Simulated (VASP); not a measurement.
Here is a VASP 6.6.1 calculation.

INCAR

```
SYSTEM = WS2
PREC = Accurate
ENCUT = 500
EDIFF = 1E-6
ISMEAR = 0
SIGMA = 0.05
LREAL = .FALSE.
LASPH = .TRUE.
NELM = 200
ALGO = Normal
ISIF = 2
LWAVE = .FALSE.
LCHARG = .FALSE.
ISPIN = 2
MAGMOM = 2 -2 0 0 0 0
LORBIT = 11
LMAXMIX = 4
GGA = PE
IVDW = 12
NBANDS = 39
GGA_COMPAT = .FALSE.
```

KPOINTS

```
regular mesh
0
G
  8 8 2
  0 0 0
```

The input POSCAR:

```
WS2
1.0
    3.1694215371      0.0000000001      0.0000000000
   -1.5847107686      2.7447995663      0.0000000000
    0.0000000000      0.0000000000     12.5835761080
W S
2 4
Direct
    0.3333333333      0.6666666667      0.2500000000
    0.6666666667      0.3333333333      0.7500000000
    0.3333333333      0.6666666667      0.6249776119
    0.6666666667      0.3333333333      0.1249777138
    0.3333333333      0.6666666667      0.8750223881
    0.6666666667      0.3333333333      0.3750222862
```

Potentials or basis: VASP PAW PBE potentials, release 64 (W_sv, S).

Command:

```console
$ cat potpaw_PBE.64/W_sv/POTCAR potpaw_PBE.64/S/POTCAR > POTCAR
$ mpirun -np 1 vasp_std > vasp.out
```

(1) Estimate the net moment.

(2) Predict the largest force.

Results:

(1) 0.00 μB per cell.

(2) 0.007 eV/Å.

Timing: the PBE+D3(BJ) single point behind this (6 atoms in its input) needed 6 min (wall time) on one MPI rank of virtual AMD Turin. The host was shared with other jobs.
